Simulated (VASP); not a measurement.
# Al15N15O (a cell with a defect) in VASP: settings compared, part 2 of 2

VASP 6.6.1. The steps go on from the part before.

### Step 3. Single point, r2SCAN, collinear spin

File POSCAR:

```
Al15N15O
1.0
    6.2595139128      0.0000000578      0.0000000000
   -3.1297570064      5.4208980350      0.0000000000
    0.0000000000      0.0000000000     10.0348065929
Al O N
15 1 15
Direct
    0.3329488947      0.1674328933      0.2522640480
    0.3287629836      0.1712145416      0.7486265185
    0.1646385985      0.3352904917      0.9978082713
    0.3360141771      0.6666932551      0.2544204827
    0.1691601987      0.8324239754      0.4994491601
    0.3300127175      0.6653614638      0.7467072548
    0.1664138987      0.8351848181      1.0012378006
    0.8330986320      0.1641516285      0.2543819965
    0.6673700674      0.3304450010      0.4994394873
    0.8347143164      0.1700032272      0.7467638790
    0.6647801653      0.3337025127      1.0012861406
    0.8333313193      0.6669881168      0.2503624886
    0.6679116761      0.8318309315      0.5033739700
    0.8324524608      0.6676022811      0.7496321035
    0.6652682389      0.8347848863      0.9990941715
    0.3435809744      0.1566612540      0.4340190927
    0.1680885237      0.3320920374      0.1908152100
    0.3314353097      0.1682107236      0.9413034893
    0.1651021979      0.3350721507      0.7041628271
    0.3536830807      0.7002324813      0.4373866036
    0.1680071557      0.8333513273      0.1908837990
    0.3313139362      0.6719635218      0.9406680014
    0.1672761522      0.8371670734      0.6887553340
    0.7987249189      0.1454107593      0.4371142623
    0.6673000773      0.3328005910      0.1908190412
    0.8279326799      0.1687319694      0.9407675446
    0.6631253417      0.3328582842      0.6887963379
    0.8338896307      0.6660061756      0.4399942237
    0.6692348649      0.8308488398      0.1873099712
    0.8318244775      0.6682198841      0.9398842078
    0.6673576884      0.8325804378      0.6936233154
```

File INCAR.step1:

```
PREC = Accurate
ENCUT = 580
ISMEAR = -1
SIGMA = 0.01
LREAL = Auto
LASPH = True
NELM = 200
ISPIN = 2
MAGMOM = 0 0 0 0 0 0 0 0 0 0 0 0 0 0 0 0 0.01 0.01 0.18 0.29 0 0.01 0 0.28 0 0.01 0 0.01 0 0 0
NUPDOWN = 1.0
NELECT = 127.0
NBANDS = 88
GGA = PE
ALGO = Normal
EDIFF = 1E-5
LWAVE = True
LCHARG = False
GGA_COMPAT = False
ISYM = -1
```

File INCAR.step2:

```
PREC = Accurate
ENCUT = 580
EDIFF = 1E-6
ISMEAR = -1
SIGMA = 0.01
LREAL = Auto
LASPH = True
NELM = 200
ALGO = Normal
ISIF = 2
LWAVE = False
LCHARG = False
ISPIN = 2
MAGMOM = 0 0 0 0 0 0 0 0 0 0 0 0 0 0 0 0 0.01 0.01 0.18 0.29 0 0.01 0 0.28 0 0.01 0 0.01 0 0 0
LORBIT = 11
NUPDOWN = 1.0
METAGGA = R2SCAN
LMIXTAU = True
NELECT = 127.0
NBANDS = 88
ISTART = 1
GGA_COMPAT = False
ISYM = -1
```

File KPOINTS:

```
explicit points
1
Reciprocal
  0.25000000   0.25000000   0.25000000 1
```

Potentials or basis: VASP PAW PBE potentials, release 64 (Al, O, N).

Launch:

```bash
$ cat potpaw_PBE.64/Al/POTCAR potpaw_PBE.64/O/POTCAR potpaw_PBE.64/N/POTCAR > POTCAR
$ cp INCAR.step1 INCAR
$ mpirun -np 1 vasp_std > vasp.out
$ cp INCAR.step2 INCAR
$ mpirun -np 1 vasp_std > vasp.out
```

Wall time 4.6 min (1 thread of Intel Xeon 6975P-C (Granite Rapids), shared host); peak memory 0.74 GiB.

It converged, with:

| Quantity | Value |
| --- | --- |
| Free energy | -289.4742 eV |
| Largest force | 0.303 eV/Å |
| Net moment | 1.00 μB per cell |
| Site moments | Al -0.00, +0.00, -0.01 (each value once); O +0.00; N +0.01, +0.16, +0.26, +0.00, -0.00, +0.25 (each value once) μB |
| Valence electrons inside the program's atomic spheres | Al 0.80, 0.82, 0.81, 0.84 (each value once); O 5.15; N 3.86, 3.88, 3.83, 3.89 (each value once) |

Forces in eV/Å, atoms in the order of the input:
```
Al  -0.012  0.015  0.044
Al  -0.084  0.057 -0.024
Al   0.006  0.000 -0.044
Al  -0.003  0.023 -0.037
Al  -0.030  0.086  0.058
Al   0.009 -0.091  0.015
Al   0.028  0.001 -0.018
Al  -0.004 -0.009 -0.035
Al  -0.071  0.002  0.055
Al   0.084  0.045  0.012
Al   0.009 -0.025 -0.021
Al  -0.005  0.012 -0.003
Al   0.003  0.006  0.056
Al  -0.019  0.016 -0.010
Al  -0.014  0.010 -0.009
O    0.230 -0.148 -0.129
N   -0.004 -0.005  0.036
N    0.013 -0.002  0.027
N   -0.002 -0.003  0.175
N    0.031  0.207 -0.082
N   -0.005 -0.004  0.023
N    0.000  0.010  0.039
N    0.008 -0.020 -0.030
N   -0.175 -0.133 -0.079
N   -0.010 -0.003  0.023
N   -0.007 -0.010  0.037
N    0.010 -0.010 -0.029
N    0.007 -0.015 -0.038
N    0.007 -0.009  0.026
N   -0.002  0.001  0.008
N    0.002 -0.005 -0.046
```

Caveat: the cell carries a net charge on a neutralising background, which shifts energy and pressure; the cell is charged against a uniform background, so pressure and absolute levels hang on convention; the PAW data sets were made with another functional, which shifts forces and pressure a little; the total moment is fixed, so each spin has its own Fermi level and the state may be an excited one.

### Step 4. Single point, r2SCAN, collinear spin

File POSCAR:

```
Al15N15O
1.0
    6.2595139128      0.0000000578      0.0000000000
   -3.1297570064      5.4208980350      0.0000000000
    0.0000000000      0.0000000000     10.0348065929
Al O N
15 1 15
Direct
    0.3339123795      0.1683018025      0.2517760681
    0.3369962463      0.1662624925      0.7511146112
    0.1673217804      0.3356418593      1.0004185739
    0.3394946221      0.6696261860      0.2519266031
    0.1714819036      0.8354260705      0.4981343096
    0.3385648692      0.6758112882      0.7479443652
    0.1674906643      0.8345954502      1.0013803480
    0.8319788318      0.1623902215      0.2511249460
    0.6666813861      0.3312279981      0.4981366181
    0.8279957865      0.1650328994      0.7479241860
    0.6678430960      0.3355040973      1.0012595438
    0.8356523273      0.6668119480      0.2488670953
    0.6723335759      0.8280449870      0.5026429229
    0.8362514021      0.6673505895      0.7499191331
    0.6692843362      0.8336600688      0.9985635055
    0.3421019599      0.1605606561      0.4355078944
    0.1686986783      0.3329767961      0.1919601994
    0.3333924827      0.1690216681      0.9410079291
    0.1691380412      0.3353294900      0.7131641158
    0.3604773803      0.7074748613      0.4355281913
    0.1705840326      0.8346176374      0.1902835406
    0.3338025482      0.6706717128      0.9394790556
    0.1701864340      0.8372068043      0.6875606985
    0.7918554252      0.1394290798      0.4347417453
    0.6675407753      0.3320620738      0.1900639439
    0.8320667495      0.1694248868      0.9393481078
    0.6663166272      0.3331140239      0.6874519800
    0.8374463252      0.6648825438      0.4391098873
    0.6712807745      0.8302606496      0.1859020815
    0.8350366376      0.6680176348      0.9388764105
    0.6713684472      0.8323485134      0.6923063341
```

File INCAR.step1:

```
SYSTEM = Al15N15O
ALGO = Normal
EDIFF = 1E-5
ENCUT = 580
GGA = PE
GGA_COMPAT = .False.
ISMEAR = -1
ISPIN = 2
ISYM = -1
LASPH = .True.
LCHARG = .False.
LREAL = Auto
LWAVE = .True.
MAGMOM = 0 0 0 0 0 0 0 0 0 0 0 0 0 0 0 0.02 0.03 0.04 0.63 0.35 0.01 0.05 0 0.38 0.01 0.06 0 0.01 0 0 0
NBANDS = 88
NELM = 200
NUPDOWN = 2.0
PREC = Accurate
SIGMA = 0.01
```

File INCAR.step2:

```
SYSTEM = Al15N15O
ALGO = Normal
EDIFF = 1E-6
ENCUT = 580
GGA_COMPAT = .False.
ISIF = 2
ISMEAR = -1
ISPIN = 2
ISTART = 1
ISYM = -1
LASPH = .True.
LCHARG = .False.
LMIXTAU = .True.
LORBIT = 11
LREAL = Auto
LWAVE = .False.
MAGMOM = 0 0 0 0 0 0 0 0 0 0 0 0 0 0 0 0.02 0.03 0.04 0.63 0.35 0.01 0.05 0 0.38 0.01 0.06 0 0.01 0 0 0
METAGGA = R2SCAN
NBANDS = 88
NELM = 200
NUPDOWN = 2.0
PREC = Accurate
SIGMA = 0.01
```

KPOINTS is that of step 3.

Launch:

```bash
$ cat potpaw_PBE.64/Al/POTCAR potpaw_PBE.64/O/POTCAR potpaw_PBE.64/N/POTCAR > POTCAR
$ cp INCAR.step1 INCAR
$ mpirun -np 1 vasp_std > vasp.out
$ cp INCAR.step2 INCAR
$ mpirun -np 1 vasp_std > vasp.out
```

Wall time 5 min (1 thread of Intel Xeon 6975P-C (Granite Rapids), shared host); peak memory 0.73 GiB.

It converged, with:

| Quantity | Value |
| --- | --- |
| Free energy | -295.4454 eV |
| Pressure | -4.1 GPa |
| Largest force | 0.252 eV/Å |
| Net moment | 2.00 μB per cell |
| Site moments | Al -0.00, -0.01, +0.00 (each value once); O +0.02; N +0.02, +0.04, +0.55, +0.31, +0.01, +0.05, +0.00, +0.34, -0.00 (each value once) μB |
| Valence electrons inside the program's atomic spheres | Al 0.79, 0.82, 0.80, 0.81, 0.84 (each value once); O 5.14; N 3.86, 3.87, 3.75, 3.81, 3.88, 3.89 (each value once) |

Forces on the atoms (eV/Å):
```
Al  -0.018  0.005  0.064
Al   0.197 -0.107  0.106
Al   0.011 -0.016  0.153
Al   0.001  0.030  0.022
Al   0.033  0.081 -0.080
Al   0.016  0.230  0.102
Al   0.022  0.007  0.058
Al  -0.025 -0.017  0.005
Al  -0.073 -0.055 -0.070
Al  -0.189 -0.122  0.102
Al   0.008 -0.016  0.057
Al  -0.004  0.004 -0.011
Al  -0.053  0.012 -0.078
Al  -0.024  0.008  0.032
Al   0.000 -0.007  0.072
O    0.197 -0.111 -0.066
N   -0.006  0.010 -0.034
N   -0.039  0.020 -0.137
N   -0.020 -0.020  0.051
N    0.041  0.177 -0.001
N   -0.021 -0.008 -0.028
N   -0.012 -0.031 -0.139
N    0.012  0.002  0.012
N   -0.105 -0.101  0.011
N    0.008  0.006 -0.019
N    0.044  0.021 -0.122
N    0.003 -0.015  0.018
N    0.003 -0.003  0.030
N    0.016  0.012 -0.036
N   -0.010  0.000 -0.055
N   -0.012  0.003 -0.020
```

Stress tensor (GPa, compression positive):
```
-2.66 -4.21  0.14
-4.21 -7.43  0.14
 0.14  0.14 -2.10
```

Caveat: the PAW data sets were made with another functional, which shifts forces and pressure a little; the total moment is fixed, so each spin has its own Fermi level and the state may be an excited one.

### Step 5. Relaxation of the atoms, PBE, collinear spin

File INCAR:

```
PREC = Accurate
ENCUT = 520
EDIFF = 1E-6
ISMEAR = 0
SIGMA = 0.01
LREAL = Auto
LASPH = T
NELM = 150
ALGO = Normal
ISIF = 2
LWAVE = F
LCHARG = F
ISPIN = 2
MAGMOM = 0 0 0 0 0 0 0 0 0 0 0 0 0 0 0 0 0.01 0.01 0.18 0.26 0 0.01 0 0.25 0 0.01 0 0.01 0 0 0
LORBIT = 11
NUPDOWN = 1.0
GGA = PE
IBRION = 2
NSW = 100
EDIFFG = -0.03
NELECT = 127.0
```

File KPOINTS:

```
Automatic mesh
0
Gamma
  1 1 1
  0.25 0.25 0.25
```

File POSCAR:

```
Al15N15O
1.0
    6.2595139100      0.0000000600      0.0000000000
   -3.1297570100      5.4208980300      0.0000000000
    0.0000000000      0.0000000000     10.0348065900
Al O N
15 1 15
Direct
    0.3333333300      0.1666666700      0.2496176900
    0.3333333300      0.1666666700      0.7496176900
    0.1666666700      0.3333333300      0.9996176900
    0.3333333300      0.6666666700      0.2496176900
    0.1666666700      0.8333333300      0.4996176900
    0.3333333300      0.6666666700      0.7496176900
    0.1666666700      0.8333333300      0.9996176900
    0.8333333300      0.1666666700      0.2496176900
    0.6666666700      0.3333333300      0.4996176900
    0.8333333300      0.1666666700      0.7496176900
    0.6666666700      0.3333333300      0.9996176900
    0.8333333300      0.6666666700      0.2496176900
    0.6666666700      0.8333333300      0.4996176900
    0.8333333300      0.6666666700      0.7496176900
    0.6666666700      0.8333333300      0.9996176900
    0.3333333300      0.1666666700      0.4403823100
    0.1666666700      0.3333333300      0.1903823100
    0.3333333300      0.1666666700      0.9403823100
    0.1666666700      0.3333333300      0.6903823100
    0.3333333300      0.6666666700      0.4403823100
    0.1666666700      0.8333333300      0.1903823100
    0.3333333300      0.6666666700      0.9403823100
    0.1666666700      0.8333333300      0.6903823100
    0.8333333300      0.1666666700      0.4403823100
    0.6666666700      0.3333333300      0.1903823100
    0.8333333300      0.1666666700      0.9403823100
    0.6666666700      0.3333333300      0.6903823100
    0.8333333300      0.6666666700      0.4403823100
    0.6666666700      0.8333333300      0.1903823100
    0.8333333300      0.6666666700      0.9403823100
    0.6666666700      0.8333333300      0.6903823100
```

Launch:

```bash
$ cat potpaw_PBE.64/Al/POTCAR potpaw_PBE.64/O/POTCAR potpaw_PBE.64/N/POTCAR > POTCAR
$ mpirun -np 1 vasp_std > vasp.out
```

Run time: 88 min. Hardware: 1 thread of Intel Xeon Platinum 8259CL at 2.50GHz (Skylake/Cascade Lake), shared host; peak memory 0.71 GiB.

Results (log left out):

* Free energy: -223.5897 eV
* Energy gained by relaxing: 25.8 meV/atom
* Ionic steps: 14
* Largest force after relaxing: 0.024 eV/Å
* Net moment: 1.00 μB per cell
* Site moments: Al +0.00, -0.00, -0.01 (each value once); O +0.00; N +0.01, +0.10, +0.27, +0.00, -0.00 (each value once) μB
* Valence electrons inside the program's atomic spheres: Al 0.80, 0.82, 0.81, 0.84 (each value once); O 5.13; N 3.83, 3.85, 3.81, 3.79, 3.84, 3.86 (each value once)

Forces on the atoms (eV/Å):
```
Al  -0.009  0.005  0.009
Al  -0.006  0.003 -0.013
Al  -0.010  0.006 -0.007
Al   0.004  0.003  0.006
Al   0.003 -0.002  0.003
Al   0.002  0.009 -0.001
Al  -0.010  0.000 -0.001
Al   0.000 -0.005  0.006
Al   0.003 -0.002  0.003
Al  -0.007 -0.007 -0.001
Al  -0.005  0.009 -0.001
Al   0.011 -0.006  0.021
Al   0.007 -0.004 -0.004
Al   0.000  0.000 -0.018
Al   0.006 -0.003  0.000
O   -0.005  0.003  0.015
N    0.000  0.000  0.011
N   -0.002  0.001 -0.004
N   -0.008  0.005  0.002
N    0.012 -0.005 -0.005
N    0.003  0.004  0.002
N   -0.004  0.015  0.005
N    0.002  0.007 -0.012
N    0.010 -0.008 -0.005
N   -0.002 -0.005  0.002
N   -0.015 -0.004  0.005
N   -0.005 -0.005 -0.012
N    0.013 -0.008  0.000
N    0.012 -0.007  0.005
N   -0.001  0.000 -0.003
N   -0.001  0.001 -0.007
```

Step by step:
```
step  energy change (eV)  largest force (eV/Å)  pressure (GPa)
   1              0.0000                1.9298            2.13
   2             -0.4870                1.3154            3.60
   3             -0.5617                1.0366            3.07
   4             -0.7420                0.5373            3.75
   5             -0.7465                0.5746            3.88
   6             -0.7808                0.2451            4.07
   7             -0.7827                0.1593            4.03
   8             -0.7918                0.1319            4.11
   9             -0.7924                0.1659            4.13
  10             -0.7972                0.0798            4.17
  11             -0.7975                0.0820            4.19
  12             -0.7994                0.0452            4.20
  13             -0.7994                0.0431            4.20
  14             -0.7998                0.0245            4.20
```

Final structure:
```
CELL_PARAMETERS angstrom
6.25951 0.00000 0.00000
-3.12976 5.42090 0.00000
0.00000 0.00000 10.03481
ATOMIC_POSITIONS crystal
Al 0.33269 0.16731 0.25118
Al 0.32916 0.17084 0.74920
Al 0.16591 0.33409 0.99655
Al 0.33559 0.66681 0.25280
Al 0.16928 0.83282 0.49971
Al 0.33031 0.66278 0.74681
Al 0.16765 0.83401 0.00083
Al 0.83319 0.16441 0.25280
Al 0.66718 0.33072 0.49971
Al 0.83722 0.16969 0.74681
Al 0.66599 0.33235 0.00083
Al 0.83286 0.66714 0.24991
Al 0.66881 0.83119 0.50364
Al 0.83346 0.66654 0.74966
Al 0.66623 0.83377 0.99871
O 0.34620 0.15380 0.43299
N 0.16683 0.33317 0.19011
N 0.33430 0.16570 0.94174
N 0.16534 0.33466 0.70427
N 0.35360 0.69858 0.43623
N 0.16610 0.83397 0.19043
N 0.33389 0.66997 0.94074
N 0.16709 0.83697 0.68907
N 0.80142 0.14640 0.43623
N 0.66603 0.33390 0.19043
N 0.83003 0.16611 0.94074
N 0.66303 0.33291 0.68907
N 0.83466 0.66534 0.43960
N 0.66801 0.83199 0.18689
N 0.83408 0.66592 0.93976
N 0.66719 0.83281 0.69293
```

Caveat: the k points lie up to 0.58 Å⁻¹ apart; the cell carries a net charge on a neutralising background, which shifts energy and pressure; the cell is charged against a uniform background, so pressure and absolute levels hang on convention; the total moment is fixed, so each spin has its own Fermi level and the state may be an excited one.
